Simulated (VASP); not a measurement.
Write the native input for VASP 6.6.1 that does the following.

```
Task                   : relaxation of cell and atoms
Functional             : PBEsol
Potentials or basis    : VASP PAW PBE potentials, release 64 (Au)
Cutoff                 : 500 eV
k mesh                 : 15 × 15 × 15
Occupations            : fermi-dirac, width 0.1 eV
Spin                   : no spin polarisation
Target pressure        : 26 GPa
Dipole correction      : no
Further INCAR settings : ALGO = Normal; EDIFF = 1e-07; IBRION = 2; EDIFFG = -0.005; NSW = 60; ISIF = 3
```

The structure of Au lies in POSCAR:

```
Au
1.0
    2.5320027017      0.0000000000      0.0000000000
    0.0000000000      2.5320027017      0.0000000000
    0.0000000000      0.0000000000      2.5320027017
Au
1
Direct
    0.0000000000      0.0000000000      0.0000000000
```

This isn't the form of Au at room conditions, which is fcc.

The input as run:

INCAR

```
SYSTEM = Au
PREC = Accurate
ENCUT = 500
EDIFF = 1E-7
ISMEAR = -1
SIGMA = 0.1
LREAL = .FALSE.
LASPH = .TRUE.
NELM = 120
ALGO = Normal
ISIF = 3
LWAVE = .FALSE.
LCHARG = .FALSE.
GGA = PS
IBRION = 2
NSW = 60
EDIFFG = -0.005
PSTRESS = 260.0
GGA_COMPAT = .FALSE.
NELMIN = 4
```

KPOINTS

```
Automatic mesh
0
G
  15 15 15
  0 0 0
```

Potentials or basis: VASP PAW PBE potentials, release 64 (Au).

Command:

```console
$ cat potpaw_PBE.64/Au/POTCAR > POTCAR
$ mpirun -np 1 vasp_std > vasp.out
```

It gave:

The relaxed volume is 17.05 Å³/atom. The relaxed cell is a = 2.574 Å, b = 2.574 Å, c = 2.574 Å, α = 90.00°, β = 90.00°, γ = 90.00° and the space group after relaxing (to 0.1 Å) is Pm-3m (No. 221). The energy change on relaxing (the run minimises the enthalpy) is -167.1 meV/atom. The ionic steps are 16 and the pressure after relaxing is 26.0 GPa. The band gap on the k mesh is zero (an odd number of electrons rules out a gap without spin polarisation).

Caveat: the cell is relaxed towards a set pressure, so the run minimises the enthalpy, not the energy; the PAW data sets were made with another functional, which shifts forces and pressure a little; spin-orbit coupling is left out, which moves the levels of the heavy elements.

It took 110 s on 1 thread of Intel Xeon 8481C, with other jobs on the host, peak memory 0.13 GiB.
